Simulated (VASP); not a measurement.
Wanted: the native input for a VASP 6.6.1 run.

| Property | Result |
| --- | --- |
| Task | single point |
| Functional | LDA |
| Potentials or basis | VASP PAW LDA potentials, release 64 (Si) |
| Cutoff | 500 eV |
| k mesh | 12 × 12 × 12 |
| Occupations | gaussian, width 0.05 eV |
| Spin | no spin polarisation |
| Dipole correction | no |
| Further INCAR settings | ALGO = Normal; EDIFF = 1e-06; NBANDS = 11 |

The structure of Si lies in POSCAR:

```
Si
1.0
    0.0000000000      2.4880774304      3.2345006595
    2.4880774304      0.0000000000      3.2345006595
    2.4880774304      2.4880774304      0.0000000000
Si
2
Direct
    0.5000000000      0.5000000000      0.5000000000
    0.7500000000      0.7500000000      0.7500000000
```

The input as run:

INCAR

```
  ALGO = Normal
  EDIFF = 1E-6
  ENCUT = 500
  GGA_COMPAT = False
  ISIF = 2
  ISMEAR = 0
  LASPH = True
  LCHARG = False
  LREAL = False
  LWAVE = False
  NBANDS = 11
  NELM = 120
  PREC = Accurate
  SIGMA = 0.05
```

KPOINTS

```
k-points
0
Gamma
  12 12 12
```

Potentials or basis: VASP PAW LDA potentials, release 64 (Si).

Run with:

```bash
$ cat potpaw_LDA.64/Si/POTCAR > POTCAR
$ mpirun -np 1 vasp_std > vasp.out
```

Results of the run:

The pressure is -3.2 GPa and the band gap on the k mesh is zero (bands 4 and 5 overlap by 1.05 eV).

Caveat: the stress differs along the axes, from -22 to 6 GPa.

Run time: 53 s on 1 thread of Intel Xeon 8481C, with other jobs on the host, peak memory 0.17 GiB.
